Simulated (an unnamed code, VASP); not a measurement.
Pt4Au3 in VASP and in the unnamed code

Contents of INCAR:

```
SYSTEM = Pt4Au3
PREC = Accurate
ENCUT = 400
EDIFF = 1E-6
ISMEAR = -1
SIGMA = 0.05
LREAL = .FALSE.
LASPH = .TRUE.
NELM = 120
ALGO = Normal
ISIF = 2
LWAVE = .FALSE.
LCHARG = .FALSE.
LDIPOL = .TRUE.
IDIPOL = 3
DIPOL = 0.5 0.5 0.500
GGA = PE
NBANDS = 46
GGA_COMPAT = .FALSE.
NELMDL = -8
```

File KPOINTS:

```
Automatic mesh
0
G
  11 11 1
  0 0 0
```

POSCAR

```
Pt4Au3
1.0
    2.8192956260      0.0000000000      0.0000000000
   -1.4096478130      2.4415816329      0.0000000000
    0.0000000000      0.0000000000     29.2602171741
Pt Au
4 3
Direct
    0.3333333333      0.6666666667      0.2563207223
    0.0000000000      0.0000000000      0.4187735741
    0.6666666667      0.3333333333      0.5812264259
    0.3333333333      0.6666666667      0.7436792777
    0.6666666667      0.3333333333      0.3375471482
    0.3333333333      0.6666666667      0.5000000000
    0.0000000000      0.0000000000      0.6624528518
```

The input input.yaml:

```yaml
crystal:
  lattice:
    - [2.819295626, 0.0, 0.0]
    - [-1.409647813, 2.4415816329, 0.0]
    - [0.0, 0.0, 29.2602171741]
  atoms:
    - { symbol: Pt, position: [0.3333333333, 0.6666666667, 0.2563207223] }
    - { symbol: Au, position: [0.6666666667, 0.3333333333, 0.3375471482] }
    - { symbol: Pt, position: [0.0, 0.0, 0.4187735741] }
    - { symbol: Au, position: [0.3333333333, 0.6666666667, 0.5] }
    - { symbol: Pt, position: [0.6666666667, 0.3333333333, 0.5812264259] }
    - { symbol: Au, position: [0.0, 0.0, 0.6624528518] }
    - { symbol: Pt, position: [0.3333333333, 0.6666666667, 0.7436792777] }
hamiltonian:
  xc: pbe
  pseudopotentials: { kind: paw }
kpoints:
  mp_grid: { grid: [11, 11, 1] }
scf:
  occupations: { method: fermi_dirac, width: 0.05 }
output:
  forces: true
  eigenvalues: true
efield:
  axis: 3
  dipole_correction: true
  ramp_width: 0.04
```

Alike in both runs: task single point; functional PBE; k mesh 11 × 11 × 1; occupations fermi-dirac, width 0.05 eV; no spin polarisation.

```csv
,VASP,unnamed code
version,VASP 6.6.1,unnamed code
potentials or method,"VASP PAW PBE potentials, release 64 (Pt, Au)",unnamed-code PAW
plane-wave cutoff (eV),400,420
valence electrons in the cell,73,129
```

VASP gave:

```
gap on the k mesh at the Fermi level (eV) : none
rms of the force components (eV/Å)        : 0.037
```

Problem. Estimate the unnamed code's values.

Solution. gap on the k mesh at the Fermi level (eV): none; rms of the force components (eV/Å): 0.043.

A gap of «none» marks a metal or a gap that the smearing closes. VASP's potentials hold 73 valence electrons a cell and the unnamed code's 129, so a difference there can come from the potentials and not from the codes.

Neither program's run includes spin-orbit coupling.

Cost of the runs:

- unnamed code: 7 s of wall time on 4 threads of an Arm Neoverse V1, started by `dft run input.yaml --threads 4 --pin off --max-ram 11264MiB --backend cpu --events-out ev --progress --plain --runs-dir out`.

Each time is that of a single run on a host shared with other jobs, which can slow it. A time includes anything else that the run computed. The unnamed code was a development build. These times show the scale of the cost.
